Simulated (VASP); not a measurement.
Crystal: VRu.

```
V Ru
1.0
     2.99000    0.00000    0.00000
     0.00000    2.99000    0.00000
     0.00000    0.00000    2.99000
V Ru
1 1
Direct
  0.48500 0.48500 0.48500
  0.01500 0.01500 0.01500
```

Base run:

```yaml
Program: VASP 6.6.1
Functional: PBEsol
Potentials_or_basis: VASP PAW PBE potentials, release 64 (V_sv, Ru_pv)
Cutoff: 520 eV
k_mesh: 10 × 10 × 10
Occupations: fermi-dirac, width 0.05 eV
Spin: collinear spin, ferromagnetic start
Starting_moments: "[1.5, 0.0] μB"
Hubbard_terms: V d U = 8.0 eV
```

Its results: pressure 32.4 GPa; net moment 1.41 μB per cell; largest force 1.675 eV/Å.

Question: The run is repeated on the same cell with these changes: hubbard terms from V d U = 8.0 eV to none; further incar settings from ALGO = Normal; EDIFF = 1e-07; NBANDS = 24 to ALGO = Normal; EDIFF = 1e-06; NBANDS = 24. What comes out?

Answer: Pressure -3.4 GPa; net moment 0.00 μB per cell; largest force 0.360 eV/Å.

Caveats: the PAW data sets were made with another functional, which shifts forces and pressure a little; the U is typed as a test and isn't derived for this compound (some runs).

Wall-clock times with 2 atoms in the input: PBEsol single point, 91 s on one MPI rank of AMD EPYC 9R45 (Zen 5); PBEsol+U single point, 8.9 min on one MPI rank of AMD EPYC 7R13. Launch command: `mpirun -np 1 vasp_std > vasp.out`. Each time covers all that its run computed. The hosts were shared with other jobs.
